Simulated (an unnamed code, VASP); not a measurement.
**MnS: VASP beside the unnamed code**

```
Mn S
1.0
     3.37627    0.00001    0.00002
    -1.68813    2.92397   -0.00005
     0.00003   -0.00008    6.13865
Mn S
2 2
Direct
  0.33369 0.66750 0.01054
  0.66718 0.33453 0.51055
  0.33385 0.66787 0.36548
  0.66701 0.33414 0.86549
```

Alike in both runs: functional r2SCAN; k mesh 5 × 5 × 3; no spin polarisation.

The unnamed code relaxed the structure, and its values are those at the end. VASP's run is a single point on that final structure, the one shown.

|  | VASP | unnamed code |
| --- | --- | --- |
| version | VASP 6.6.1 | unnamed code |
| potentials or method | VASP PAW PBE potentials, release 64 (Mn_pv, S) | PAW plane waves |
| plane-wave cutoff (eV) | 520 | 500 |
| occupations | fermi-dirac, width 0.1 eV | fermi-dirac |
| valence electrons in the cell | 38 | 42 |

```csv
,VASP,unnamed code,unnamed code less VASP
gap on the k mesh at the Fermi level (eV),none,none,-
pressure (GPa),0.0,0.0,-0.01
```

VASP's potentials were made for PBE, not for r2SCAN. A gap of «none» marks a metal or a gap that the smearing closes. VASP's potentials hold 38 valence electrons a cell and the unnamed code's 42, so a difference there can come from the potentials and not from the codes. The unnamed code's warnings: displaced walk ended near start symmetry, relaxation start displaced.

The k mesh is coarse, so the values compare programs but aren't converged.

How long it took:

- unnamed code: 136 s of wall time on 1 thread of an Intel Xeon Platinum 8559C (Emerald Rapids), started by `dft run input.yaml --threads 1 --pin off --max-ram 2560MiB --backend cpu --events-out ev --progress --plain --runs-dir out`.

Each time is that of a single run on a host shared with other jobs, which can slow it. The unnamed code's time covers its whole relaxation, of 11 steps. The unnamed code was a development build.
